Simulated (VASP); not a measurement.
# KZnF3 (Pm-3m) in VASP: notebook

KZnF3 is run at these levels: PBEsol; tasks: single point, relaxation of cell and atoms.

Everything below comes from runs of VASP 6.6.1. Logs are shortened: lines on timing, memory, paths and dates and some standing lists are left out, and cuts for length are marked.

**1. The cell of the first run**

It takes space group Pm-3m (No. 221, cubic). The conventional cell has a = 4.052 Å, b = 4.052 Å, c = 4.052 Å, α = 90.00°, β = 90.00°, γ = 90.00°. K (site symmetry m-3m) has 12 F at 2.87 Å and 8 Zn at 3.51 Å within 3.8 Å. Within 2.7 Å of Zn (site symmetry m-3m) lie 6 F at 2.03 Å. Within 2.7 Å of F (site symmetry 4/mmm) lie 2 Zn at 2.03 Å.

**2. Single point, PBEsol**

File INCAR:

```
SYSTEM = KZnF3
PREC     = Accurate       ! precision mode
ENCUT    = 520            ! plane-wave cutoff, eV
EDIFF    = 1E-7           ! SCF threshold, eV
ISMEAR   = 0              ! smearing method
SIGMA    = 0.02           ! smearing width, eV
LREAL    = .False.        ! projectors in reciprocal space
LASPH    = .True.         ! aspherical terms in the spheres
NELM     = 60             ! most SCF steps
ALGO     = Normal         ! electronic algorithm
ISIF     = 2              ! what is computed and relaxed
LWAVE    = .False.        ! write WAVECAR
LCHARG   = .False.        ! write CHGCAR
GGA      = PS             ! functional
NBANDS   = 29             ! bands
```

File KPOINTS:

```
Automatic mesh
0
Gamma
  6 6 6
  0 0 0
```

File POSCAR:

```
KZnF3
1.0
    4.0521678200      0.0000000000      0.0000000000
    0.0000000000      4.0521678200      0.0000000000
    0.0000000000      0.0000000000      4.0521678200
K Zn F
1 1 3
Direct
    0.0000000000      0.0000000000      0.0000000000
    0.5000000000      0.5000000000      0.5000000000
    0.5000000000      0.5000000000      0.0000000000
    0.0000000000      0.5000000000      0.5000000000
    0.5000000000      0.0000000000      0.5000000000
```

Potentials or basis: VASP PAW PBE potentials, release 64 (K_sv, Zn, F).

On the command line:

```console
> cat potpaw_PBE.64/K_sv/POTCAR potpaw_PBE.64/Zn/POTCAR potpaw_PBE.64/F/POTCAR > POTCAR
> mpirun -np 1 vasp_std > vasp.out
```

OUTCAR:

```text
SYSTEM = KZnF3
   PREC = Accurate
   ENCUT = 520
   EDIFF = 1E-7
   ISMEAR = 0
   LREAL = .False.
   LASPH = .True.
   NELM = 60
   ISIF = 2
   GGA = PS

 ion  position               nearest neighbor table
   1  0.000  0.000  0.000-
   2  0.500  0.500  0.500-   3 2.03   4 2.03   5 2.03   3 2.03   5 2.03   4 2.03
   3  0.500  0.500  0.000-   2 2.03   2 2.03
   4  0.000  0.500  0.500-   2 2.03   2 2.03
   5  0.500  0.000  0.500-   2 2.03   2 2.03

  LATTYP: Found a simple cubic cell.
 ALAT       =     4.0521678200

  Lattice vectors:

 A1 = (   4.0521678200,   0.0000000000,   0.0000000000)
 A2 = (   0.0000000000,   4.0521678200,   0.0000000000)
 A3 = (   0.0000000000,   0.0000000000,   4.0521678200)

Analysis of symmetry for initial positions (statically):
=====================================================================
 Subroutine PRICEL returns:
 Original cell was already a primitive cell.

 Routine SETGRP: Setting up the symmetry group for a
 simple cubic supercell.

 Subroutine GETGRP returns: Found 48 space group operations
 (whereof 48 operations were pure point group operations)
 out of a pool of 48 trial point group operations.

The static configuration has the point symmetry O_h .

Analysis of symmetry for dynamics (positions and initial velocities):
=====================================================================
 Subroutine PRICEL returns:
 Original cell was already a primitive cell.

 Routine SETGRP: Setting up the symmetry group for a
 simple cubic supercell.

 Subroutine GETGRP returns: Found 48 space group operations
 (whereof 48 operations were pure point group operations)
 out of a pool of 48 trial point group operations.

The dynamic configuration has the point symmetry O_h .

 Subroutine INISYM returns: Found 48 space group operations
 (whereof 48 operations are pure point group operations),
 and found     1 'primitive' translations

----------------------------------------------------------------------------------------

                                     Primitive cell

  volume of cell :      66.5369

  direct lattice vectors                    reciprocal lattice vectors
     4.052167820  0.000000000  0.000000000     0.246781487  0.000000000  0.000000000
     0.000000000  4.052167820  0.000000000     0.000000000  0.246781487  0.000000000
     0.000000000  0.000000000  4.052167820     0.000000000  0.000000000  0.246781487

  length of vectors
     4.052167820  4.052167820  4.052167820     0.246781487  0.246781487  0.246781487

  position of ions in fractional coordinates (direct lattice)
     0.000000000  0.000000000  0.000000000
     0.500000000  0.500000000  0.500000000
     0.500000000  0.500000000  0.000000000
     0.000000000  0.500000000  0.500000000
     0.500000000  0.000000000  0.500000000

  ion indices of the primitive-cell ions
   primitive index   ion index
                 1           1
                 2           2
                 3           3
                 4           4
                 5           5

----------------------------------------------------------------------------------------

 KPOINTS: Automatic mesh

Automatic generation of k-mesh.
 Grid dimensions read from file:
 generate k-points for:    6    6    6

 Generating k-lattice:

  Cartesian coordinates                     Fractional coordinates (reciprocal lattice)
     0.041130248  0.000000000  0.000000000     0.166666667  0.000000000  0.000000000
     0.000000000  0.041130248  0.000000000     0.000000000  0.166666667  0.000000000
     0.000000000  0.000000000  0.041130248     0.000000000  0.000000000  0.166666667

  Length of vectors
     0.041130248  0.041130248  0.041130248

  Shift w.r.t. Gamma in fractional coordinates (k-lattice)
     0.000000000  0.000000000  0.000000000

 Subroutine IBZKPT returns following result:
 ===========================================

 Found     20 irreducible k-points:

 Following reciprocal coordinates:
            Coordinates               Weight
  0.000000  0.000000  0.000000      1.000000
  0.166667  0.000000  0.000000      6.000000
  0.333333  0.000000  0.000000      6.000000
  0.500000  0.000000  0.000000      3.000000
  0.166667  0.166667  0.000000     12.000000
  0.333333  0.166667  0.000000     24.000000
[... 12 lines left out ...]
  0.500000  0.500000  0.333333      6.000000
  0.500000  0.500000  0.500000      1.000000
   k-points           NKPTS =     20   k-points in BZ     NKDIM =     20   number of bands    NBANDS=     29
   number of dos      NEDOS =    301   number of ions     NIONS =      5
   total plane-waves  NPLWV =  27000
   dimension x,y,z NGX =    30 NGY =   30 NGZ =   30
   dimension x,y,z NGXF=    60 NGYF=   60 NGZF=   60
   ions per type =               1   1   3
   NGX,Y,Z   is equivalent  to a cutoff of  12.31, 12.31, 12.31 a.u.
   NGXF,Y,Z  is equivalent  to a cutoff of  24.62, 24.62, 24.62 a.u.
 SYSTEM =  KZnF3
   PREC   = accura    normal or accurate (medium, high low for compatibility)
   ISTART =      0    job   : 0-new  1-cont  2-samecut
   ICHARG =      2    charge: 1-file 2-atom 10-const
   ISPIN  =      1    spin polarized calculation?
   LNONCOLLINEAR =      F non collinear calculations
   LSORBIT =      F    spin-orbit coupling
   LASPH  =      T    aspherical Exc in radial PAW
   ENCUT  =  520.0 eV  38.22 Ry    6.18 a.u.   7.53  7.53  7.53*2*pi/ulx,y,z
   NELM   =     60;   NELMIN=  2; NELMDL= -5     # of ELM steps
   EDIFF  = 0.1E-06   stopping-criterion for ELM
   LREAL  =      F    real-space projection
   EDIFFG = 0.1E-05   stopping-criterion for IOM
   NSW    =      0    number of steps for IOM
   IBRION =     -1    ionic relax: 0-MD 1-quasi-New 2-CG
   NFREE  =      0    steps in history (QN), initial steepest desc. (CG)
   ISIF   =      2    stress and relaxation
   ISYM   =      2    0-nonsym 1-usesym 2-fastsym
   POTIM  = 0.5000    time-step for ionic-motion
   TEBEG  =    0.0;   TEEND  =   0.0 temperature during run
   PSTRESS=    0.0 pullay stress
   NELECT =      42.0000    total number of electrons
   NUPDOWN=      -1.0000    fix difference up-down
   EMIN   =  10.00;   EMAX   =-10.00  energy-range for DOS
   EFERMI =   0.00;   METHOD = LEGACY
   ISMEAR =     0;   SIGMA  =   0.02  broadening in eV -4-tet -1-fermi 0-gaus
   EFERMI_NEDOS =   21; number of points for ismear=-14 and -15
   IALGO  =     38    algorithm
   IMIX   =      4    mixing-type and parameters
     AMIX     =   0.40;   BMIX     =  1.00
     AMIX_MAG =   1.60;   BMIX_MAG =  1.00
  volume/ion in A,a.u.               =      13.31        89.80
  Fermi-wavevector in a.u.,A,eV,Ry     =   1.404334  2.653807 26.832796  1.972155
  Thomas-Fermi vector in A             =   2.526906
   LORBIT       =      0    0 simple, 1 ext, 2 COOP (PROOUT), +10 PAW based schemes
   GGA     = PS    functional components
   LHFCALC =     F    Hartree Fock is set to
   AEXX    =    0.0000 exact exchange contribution
   IVDW    =     0    specifies the selected vdW correction
   LEPSILON=     F    determine dielectric tensor
   LRPA    =     F    only Hartree local field effects (RPA)
 non-spin polarized calculation
 Gauss-broadening in eV      SIGMA  =   0.02
  energy-cutoff  :      520.00
  volume of cell :       66.54
 maximum number of plane-waves:      1856
   NGX = 15   NGY = 15   NGZ = 15

 number of electron      41.9999977 magnetization

 Free energy of the ion-electron system (eV)
  ---------------------------------------------------
  ext. energy  EPLUGINS =         0.00000000
  ---------------------------------------------------
  free energy    TOTEN  =       -21.34038875 eV

  energy without entropy =      -21.34038875  energy(sigma->0) =      -21.34038875

 E-fermi :  -0.7330     XC(G=0): -10.1313

 val. band max:       -0.8962143629   @ k =   0.5000   0.5000   0.5000
 cond. band min:       2.7374097244   @ k =   0.0000   0.0000   0.0000
 fundamental gap:      3.6336240873
 Fermi energy:        -0.7330070515

 k-point     1 :       0.0000    0.0000    0.0000
  band No.  band energies     occupation
      1     -27.7885      2.00000
      2     -22.3899      2.00000
      3     -21.7476      2.00000
      4     -21.7476      2.00000
      5     -11.3457      2.00000
      6     -11.3457      2.00000
[... 21 lines left out ...]
     28      10.0786      0.00000
     29      13.0654      0.00000

 k-point     2 :       0.1667    0.0000    0.0000
  band No.  band energies     occupation
      1     -27.7828      2.00000
      2     -22.3566      2.00000
      3     -21.7785      2.00000
      4     -21.7463      2.00000
      5     -11.3449      2.00000
      6     -11.3339      2.00000
[... 21 lines left out ...]
     28      10.1561      0.00000
     29      12.8540      0.00000

 k-point     3 :       0.3333    0.0000    0.0000
  band No.  band energies     occupation
      1     -27.7711      2.00000
      2     -22.2784      2.00000
      3     -21.8509      2.00000
      4     -21.7422      2.00000
      5     -11.3431      2.00000
      6     -11.3100      2.00000
[... 21 lines left out ...]
     28      10.3257      0.00000
     29      12.4527      0.00000

 k-point     4 :       0.5000    0.0000    0.0000
  band No.  band energies     occupation
      1     -27.7653      2.00000
      2     -22.2283      2.00000
      3     -21.8988      2.00000
      4     -21.7404      2.00000
      5     -11.3422      2.00000
      6     -11.2979      2.00000
[... 469 lines left out ...]
     28      11.5542      0.00000
     29      11.6501      0.00000

 k-point    19 :       0.5000    0.5000    0.3333
  band No.  band energies     occupation
      1     -27.7401      2.00000
      2     -21.9175      2.00000
      3     -21.9017      2.00000
      4     -21.9017      2.00000
      5     -11.4887      2.00000
      6     -11.4887      2.00000
[... 21 lines left out ...]
     28      11.8815      0.00000
     29      11.9218      0.00000

 k-point    20 :       0.5000    0.5000    0.5000
  band No.  band energies     occupation
      1     -27.7373      2.00000
      2     -21.8981      2.00000
      3     -21.8981      2.00000
      4     -21.8981      2.00000
      5     -11.5131      2.00000
      6     -11.5131      2.00000
[... 21 lines left out ...]
     28      11.6655      0.00000
     29      12.4096      0.00000

------------------------ aborting loop because EDIFF is reached ----------------------------------------

  FORCE on cell =-STRESS in cart. coord.  units (eV):
  Direction    XX          YY          ZZ          XY          YZ          ZX
  --------------------------------------------------------------------------------------
  -------------------------------------------------------------------------------------
  Total        0.1442749      0.1442749      0.1442749      0.0000000      0.0000000     -0.0000000
  in kB        3.4740745      3.4740745      3.4740745      0.0000000      0.0000000     -0.0000000
  external PRESSURE =       3.4740745 kB  Pullay stress =       0.0000000 kB

 VOLUME and BASIS-vectors are now :
 -----------------------------------------------------------------------------
  energy-cutoff  :      520.00
  volume of cell :       66.54
      direct lattice vectors                 reciprocal lattice vectors
     4.052167820  0.000000000  0.000000000     0.246781487  0.000000000  0.000000000
     0.000000000  4.052167820  0.000000000     0.000000000  0.246781487  0.000000000
     0.000000000  0.000000000  4.052167820     0.000000000  0.000000000  0.246781487

 POSITION                                       TOTAL-FORCE (eV/Angst)
 -----------------------------------------------------------------------------------
      0.00000      0.00000      0.00000         0.000000      0.000000      0.000000
      2.02608      2.02608      2.02608         0.000000      0.000000      0.000000
      2.02608      2.02608      0.00000         0.000000      0.000000      0.000000
      0.00000      2.02608      2.02608         0.000000      0.000000      0.000000
      2.02608      0.00000      2.02608         0.000000      0.000000      0.000000
 -----------------------------------------------------------------------------------
    total drift:                                0.000000      0.000000     -0.000000

  FREE ENERGIE OF THE ION-ELECTRON SYSTEM (eV)
  ---------------------------------------------------
  free  energy   TOTEN  =       -21.3403887452 eV

  energy  without entropy=      -21.3403887452  energy(sigma->0) =      -21.34038875
```

Run time: 38 s. Hardware: 1 thread of Intel Xeon Platinum 8259CL at 2.50GHz (Skylake/Cascade Lake), shared host; peak memory 0.18 GiB.

Results:

| Quantity | Value |
| --- | --- |
| Free energy | -21.3404 eV |
| Pressure | 0.3 GPa |
| Band gap on the k mesh | 3.63 eV (least direct gap 5.48 eV) |

Caveat: the PAW data sets were made with another functional, which shifts forces and pressure a little. A k mesh can miss the band edges.

(Continued in part 2 of 2.)
